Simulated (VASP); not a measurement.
# TiC in VASP: single point with PBE

Aim: the single point of TiC with PBE.

Program: VASP 6.6.1. These are calculated values, not measurements. Logs are shortened: lines on timing, memory, paths and dates and some standing lists are left out, and cuts for length are marked.

## (1) The cell of the first run

The cell holds a slab with vacuum, 4 atoms: a = 3.064 Å, b = 3.064 Å, c = 18.166 Å, α = 90.00°, β = 90.00°, γ = 90.00°.

## (2) Single point, PBE

POSCAR

```
TiC
1.0
    3.0637012665      0.0000000000      0.0000000000
    0.0000000000      3.0637012665      0.0000000000
    0.0000000000      0.0000000000     18.1664000000
Ti C
2 2
Direct
    0.0000000000      0.0000000000      0.4403744291
    0.5000000000      0.5000000000      0.5596255709
    0.5000000000      0.5000000000      0.4403744291
    0.0000000000      0.0000000000      0.5596255709
```

INCAR.step1

```
PREC = Accurate
ENCUT = 520
EDIFF = 1E-7
ISMEAR = -1
SIGMA = 0.05
LREAL = F
LASPH = T
NELM = 60
ALGO = Normal
ISIF = 2
LWAVE = F
LCHARG = T
LMAXMIX = 4
LDIPOL = T
IDIPOL = 3
DIPOL = 0.5 0.5 0.500
GGA = PE
NBANDS = 24
```

KPOINTS.step1

```
Automatic mesh
0
Gamma
  13 13 1
```

INCAR.step2

```
PREC = Accurate
ENCUT = 520
EDIFF = 1E-7
ISMEAR = -5
SIGMA = 0.05
LREAL = F
LASPH = T
NELM = 60
ALGO = Normal
ISIF = 2
LWAVE = F
LCHARG = F
LMAXMIX = 4
LDIPOL = T
IDIPOL = 3
DIPOL = 0.5 0.5 0.500
GGA = PE
LORBIT = 11
NBANDS = 24
NEDOS = 2001
ICHARG = 11
```

KPOINTS.step2

```
Automatic mesh
0
Gamma
  20 20 1
```

Potentials or basis: VASP PAW PBE potentials, release 64 (Ti_sv, C).

Started as:

```
> cat potpaw_PBE.64/Ti_sv/POTCAR potpaw_PBE.64/C/POTCAR > POTCAR
> cp INCAR.step1 INCAR
> cp KPOINTS.step1 KPOINTS
> mpirun -np 1 vasp_std > vasp.out
> cp INCAR.step2 INCAR
> cp KPOINTS.step2 KPOINTS
> mpirun -np 1 vasp_std > vasp.out
```

OUTCAR:

```text
PREC = Accurate
   ENCUT = 520
   EDIFF = 1E-7
   ISMEAR = -5
   LREAL = F
   LASPH = T
   NELM = 60
   ISIF = 2
   GGA = PE
   LORBIT = 11
   ICHARG = 11

 ion  position               nearest neighbor table
   1  0.000  0.000  0.440-   3 2.17   3 2.17   3 2.17   3 2.17   4 2.17
   2  0.500  0.500  0.560-   4 2.17   4 2.17   4 2.17   4 2.17   3 2.17
   3  0.500  0.500  0.440-   1 2.17   1 2.17   1 2.17   1 2.17   2 2.17
   4  0.000  0.000  0.560-   2 2.17   2 2.17   2 2.17   2 2.17   1 2.17

  LATTYP: Found a simple tetragonal cell.
 ALAT       =     3.0637012665
 C/A-ratio  =     5.9295598427

  Lattice vectors:

 A1 = (   3.0637012665,   0.0000000000,   0.0000000000)
 A2 = (   0.0000000000,   3.0637012665,   0.0000000000)
 A3 = (   0.0000000000,   0.0000000000,  18.1664000000)

Analysis of symmetry for initial positions (statically):
=====================================================================
 Subroutine PRICEL returns:
 Original cell was already a primitive cell.

 Routine SETGRP: Setting up the symmetry group for a
 simple tetragonal supercell.

 Subroutine GETGRP returns: Found 16 space group operations
 (whereof  8 operations were pure point group operations)
 out of a pool of 16 trial point group operations.

The static configuration has the point symmetry C_4v.
 The point group associated with its full space group is D_4h.

Analysis of symmetry for dynamics (positions and initial velocities):
=====================================================================
 Subroutine PRICEL returns:
 Original cell was already a primitive cell.

 Routine SETGRP: Setting up the symmetry group for a
 simple tetragonal supercell.

 Subroutine GETGRP returns: Found 16 space group operations
 (whereof  8 operations were pure point group operations)
 out of a pool of 16 trial point group operations.

The dynamic configuration has the point symmetry C_4v.
 The point group associated with its full space group is D_4h.

 Subroutine INISYM returns: Found 16 space group operations
 (whereof  8 operations are pure point group operations),
 and found     1 'primitive' translations

----------------------------------------------------------------------------------------

                                     Primitive cell

  volume of cell :     170.5147

  direct lattice vectors                    reciprocal lattice vectors
     3.063701266  0.000000000  0.000000000     0.326402581  0.000000000  0.000000000
     0.000000000  3.063701266  0.000000000     0.000000000  0.326402581  0.000000000
     0.000000000  0.000000000 18.166400000     0.000000000  0.000000000  0.055046680

  length of vectors
     3.063701266  3.063701266 18.166400000     0.326402581  0.326402581  0.055046680

  position of ions in fractional coordinates (direct lattice)
     0.000000000  0.000000000  0.440374429
     0.500000000  0.500000000  0.559625571
     0.500000000  0.500000000  0.440374429
     0.000000000  0.000000000  0.559625571

  ion indices of the primitive-cell ions
   primitive index   ion index
                 1           1
                 2           2
                 3           3
                 4           4

----------------------------------------------------------------------------------------

 KPOINTS: Automatic mesh

Automatic generation of k-mesh.
 Grid dimensions read from file:
 generate k-points for:   20   20    1

 Generating k-lattice:

  Cartesian coordinates                     Fractional coordinates (reciprocal lattice)
     0.016320129  0.000000000  0.000000000     0.050000000  0.000000000  0.000000000
     0.000000000  0.016320129  0.000000000     0.000000000  0.050000000  0.000000000
     0.000000000  0.000000000  0.055046680     0.000000000  0.000000000  1.000000000

  Length of vectors
     0.016320129  0.016320129  0.055046680

  Shift w.r.t. Gamma in fractional coordinates (k-lattice)
     0.000000000  0.000000000  0.000000000

 TETIRR: Found    610 inequivalent tetrahedra from     2400

 Subroutine IBZKPT returns following result:
 ===========================================

 Found     66 irreducible k-points:

 Following reciprocal coordinates:
            Coordinates               Weight
  0.000000  0.000000  0.000000      1.000000
  0.050000  0.000000  0.000000      4.000000
  0.100000  0.000000  0.000000      4.000000
  0.150000  0.000000  0.000000      4.000000
  0.200000  0.000000  0.000000      4.000000
  0.250000  0.000000  0.000000      4.000000
[... 16 lines left out ...]
  0.150000  0.100000  0.000000      8.000000
  0.200000  0.100000  0.000000      8.000000
 [... further k-points ...]
   k-points           NKPTS =     66   k-points in BZ     NKDIM =     66   number of bands    NBANDS=     24
   number of dos      NEDOS =   2001   number of ions     NIONS =      4
   total plane-waves  NPLWV =  80640
   dimension x,y,z NGX =    24 NGY =   24 NGZ =  140
   dimension x,y,z NGXF=    48 NGYF=   48 NGZF=  280
   ions per type =               2   2
   NGX,Y,Z   is equivalent  to a cutoff of  13.02, 13.02, 12.81 a.u.
   NGXF,Y,Z  is equivalent  to a cutoff of  26.05, 26.05, 25.62 a.u.
 SYSTEM =  unknown system
   PREC   = accura    normal or accurate (medium, high low for compatibility)
   ISTART =      0    job   : 0-new  1-cont  2-samecut
   ICHARG =     11    charge: 1-file 2-atom 10-const
   ISPIN  =      1    spin polarized calculation?
   LNONCOLLINEAR =      F non collinear calculations
   LSORBIT =      F    spin-orbit coupling
   LASPH  =      T    aspherical Exc in radial PAW
   ENCUT  =  520.0 eV  38.22 Ry    6.18 a.u.   5.70  5.70 33.78*2*pi/ulx,y,z
   NELM   =     60;   NELMIN=  2; NELMDL=  0     # of ELM steps
   EDIFF  = 0.1E-06   stopping-criterion for ELM
   LREAL  =      F    real-space projection
   EDIFFG = 0.1E-05   stopping-criterion for IOM
   NSW    =      0    number of steps for IOM
   IBRION =     -1    ionic relax: 0-MD 1-quasi-New 2-CG
   NFREE  =      0    steps in history (QN), initial steepest desc. (CG)
   ISIF   =      2    stress and relaxation
   ISYM   =      2    0-nonsym 1-usesym 2-fastsym
   POTIM  = 0.5000    time-step for ionic-motion
   TEBEG  =    0.0;   TEEND  =   0.0 temperature during run
   PSTRESS=    0.0 pullay stress
   NELECT =      32.0000    total number of electrons
   NUPDOWN=      -1.0000    fix difference up-down
   EMIN   =  10.00;   EMAX   =-10.00  energy-range for DOS
   EFERMI =   0.00;   METHOD = LEGACY
   ISMEAR =    -5;   SIGMA  =   0.05  broadening in eV -4-tet -1-fermi 0-gaus
   EFERMI_NEDOS =   21; number of points for ismear=-14 and -15
   IALGO  =     38    algorithm
   IMIX   =      4    mixing-type and parameters
     AMIX     =   0.40;   BMIX     =  1.00
     AMIX_MAG =   1.60;   BMIX_MAG =  1.00
  volume/ion in A,a.u.               =      42.63       287.67
  Fermi-wavevector in a.u.,A,eV,Ry     =   0.937283  1.771209 11.952720  0.878500
  Thomas-Fermi vector in A             =   2.064379
   LORBIT       =     11    0 simple, 1 ext, 2 COOP (PROOUT), +10 PAW based schemes
   GGA     = PE    functional components
   LHFCALC =     F    Hartree Fock is set to
   AEXX    =    0.0000 exact exchange contribution
   IVDW    =     0    specifies the selected vdW correction
   LEPSILON=     F    determine dielectric tensor
   LRPA    =     F    only Hartree local field effects (RPA)
 non-spin polarized calculation
 Fermi weights with tetrahedron method with Bloechl corrections
  energy-cutoff  :      520.00
  volume of cell :      170.51
 maximum number of plane-waves:      4631
 NGX is ok and might be reduce to    24

 number of electron      32.0000011 magnetization

 dipolmoment           0.000000      0.000000      0.000000 electrons x Angstroem

 Free energy of the ion-electron system (eV)
  ---------------------------------------------------
  ext. energy  EPLUGINS =         0.00000000
  ---------------------------------------------------
  free energy    TOTEN  =       -35.26660012 eV

  energy without entropy =      -35.26660012  energy(sigma->0) =      -35.26660012

 E-fermi :  -0.3357     XC(G=0):  -4.0214

 val. band max:       -0.3340795118   @ k =   0.5000   0.4500   0.0000
 cond. band min:      -0.3458610631   @ k =   0.0000   0.0000   0.0000
 fundamental gap:     -0.0117815513
 Fermi energy:        -0.3356858587

 k-point     1 :       0.0000    0.0000    0.0000
  band No.  band energies     occupation
      1     -57.2871      2.00000
      2     -57.2401      2.00000
      3     -33.8433      2.00000
      4     -33.6342      2.00000
      5     -33.3356      2.00000
      6     -33.3356      2.00000
[... 16 lines left out ...]
     23       1.9747      0.00000
     24       2.7302      0.00000

 k-point     2 :       0.0500    0.0000    0.0000
  band No.  band energies     occupation
      1     -57.2862      2.00000
      2     -57.2398      2.00000
      3     -33.8419      2.00000
      4     -33.6358      2.00000
      5     -33.3406      2.00000
      6     -33.3343      2.00000
[... 16 lines left out ...]
     23       2.3500      0.00000
     24       2.7727      0.00000

 k-point     3 :       0.1000    0.0000    0.0000
  band No.  band energies     occupation
      1     -57.2837      2.00000
      2     -57.2390      2.00000
      3     -33.8378      2.00000
      4     -33.6405      2.00000
      5     -33.3547      2.00000
      6     -33.3304      2.00000
[... 16 lines left out ...]
     23       2.8163      0.00000
     24       2.8972      0.00000

 k-point     4 :       0.1500    0.0000    0.0000
  band No.  band energies     occupation
      1     -57.2797      2.00000
      2     -57.2378      2.00000
      3     -33.8313      2.00000
      4     -33.6485      2.00000
      5     -33.3761      2.00000
      6     -33.3242      2.00000
[... 16 lines left out ...]
     23       2.8497      0.00000
     24       3.0853      0.00000

 k-point     5 :       0.2000    0.0000    0.0000
  band No.  band energies     occupation
      1     -57.2746      2.00000
      2     -57.2365      2.00000
      3     -33.8229      2.00000
      4     -33.6602      2.00000
      5     -33.4019      2.00000
      6     -33.3432      2.00000
[... 16 lines left out ...]
     23       2.9221      0.00000
     24       3.3379      0.00000

 k-point     6 :       0.2500    0.0000    0.0000
  band No.  band energies     occupation
      1     -57.2686      2.00000
      2     -57.2353      2.00000
      3     -33.8134      2.00000
      4     -33.6754      2.00000
      5     -33.4287      2.00000
      6     -33.3820      2.00000
[... 16 lines left out ...]
     23       3.0305      0.00000
     24       3.6395      0.00000
[... 379 lines left out ...]
 k-point    21 :       0.5000    0.0500    0.0000
  band No.  band energies     occupation
      1     -57.2397      2.00000
      2     -57.2397      2.00000
      3     -33.7611      2.00000
      4     -33.7611      2.00000
      5     -33.5011      2.00000
      6     -33.5011      2.00000
[... 16 lines left out ...]
     23       3.9449      0.00000
     24       3.9449      0.00000

 k-point    22 :       0.1000    0.1000    0.0000
  band No.  band energies     occupation
      1     -57.2804      2.00000
      2     -57.2379      2.00000
      3     -33.8322      2.00000
      4     -33.6455      2.00000
      5     -33.3581      2.00000
      6     -33.3419      2.00000
[... 16 lines left out ...]
     23       2.8665      0.00000
     24       3.0316      0.00000

 k-point    23 :       0.1500    0.1000    0.0000
  band No.  band energies     occupation
      1     -57.2765      2.00000
      2     -57.2366      2.00000
      3     -33.8257      2.00000
      4     -33.6521      2.00000
      5     -33.3764      2.00000
      6     -33.3401      2.00000
[... 16 lines left out ...]
     23       2.9060      0.00000
     24       3.2214      0.00000

 k-point    24 :       0.2000    0.1000    0.0000
  band No.  band energies     occupation
      1     -57.2714      2.00000
      2     -57.2352      2.00000
      3     -33.8173      2.00000
      4     -33.6620      2.00000
      5     -33.4020      2.00000
      6     -33.3435      2.00000
[... 16 lines left out ...]
     23       2.9590      0.00000
     24       3.4650      0.00000

 [... further k-points ...]

------------------------ aborting loop because EDIFF is reached ----------------------------------------

 vacuum level on the upper side and lower side of the slab       (xc-potential included)        -0.054        -0.054

  FORCE on cell =-STRESS in cart. coord.  units (eV):
  Direction    XX          YY          ZZ          XY          YZ          ZX
  --------------------------------------------------------------------------------------
  -------------------------------------------------------------------------------------
  Total       -4.3697023     -4.3697023     -2.1948636      0.0000000      0.0000000     -0.0000000
  in kB      -41.0582781    -41.0582781    -20.6232169      0.0000000      0.0000000     -0.0000000
  external PRESSURE =     -34.2465911 kB  Pullay stress =       0.0000000 kB

 VOLUME and BASIS-vectors are now :
 -----------------------------------------------------------------------------
  energy-cutoff  :      520.00
  volume of cell :      170.51
      direct lattice vectors                 reciprocal lattice vectors
     3.063701266  0.000000000  0.000000000     0.326402581  0.000000000  0.000000000
     0.000000000  3.063701266  0.000000000     0.000000000  0.326402581  0.000000000
     0.000000000  0.000000000 18.166400000     0.000000000  0.000000000  0.055046680

 POSITION                                       TOTAL-FORCE (eV/Angst)
 -----------------------------------------------------------------------------------
      0.00000      0.00000      8.00002         0.000000     -0.000000      1.229096
      1.53185      1.53185     10.16638         0.000000      0.000000     -1.229096
      1.53185      1.53185      8.00002         0.000000     -0.000000     -0.177039
      0.00000      0.00000     10.16638         0.000000      0.000000      0.177039
 -----------------------------------------------------------------------------------
    total drift:                                0.000000      0.000000      0.000000

  FREE ENERGIE OF THE ION-ELECTRON SYSTEM (eV)
  ---------------------------------------------------
  free  energy   TOTEN  =       -35.2666001218 eV

  energy  without entropy=      -35.2666001218  energy(sigma->0) =      -35.26660012

 vacuum level on the upper side and lower side of the slab         3.117         3.117

 total charge

# of ion       s       p       d       tot
------------------------------------------
    1        2.189   6.200   1.899  10.288
    2        2.189   6.200   1.899  10.288
    3        0.895   1.456   0.000   2.351
    4        0.895   1.456   0.000   2.351
--------------------------------------------------
tot          6.169  15.313   3.798  25.279
```

Run time: 5.1 min. Hardware: 1 thread of Intel Xeon 8481C, shared host; peak memory 0.4 GiB.

Results:

| Quantity | Value |
| --- | --- |
| Valence electrons inside the program's atomic spheres | Ti 10.29; C 2.35 |
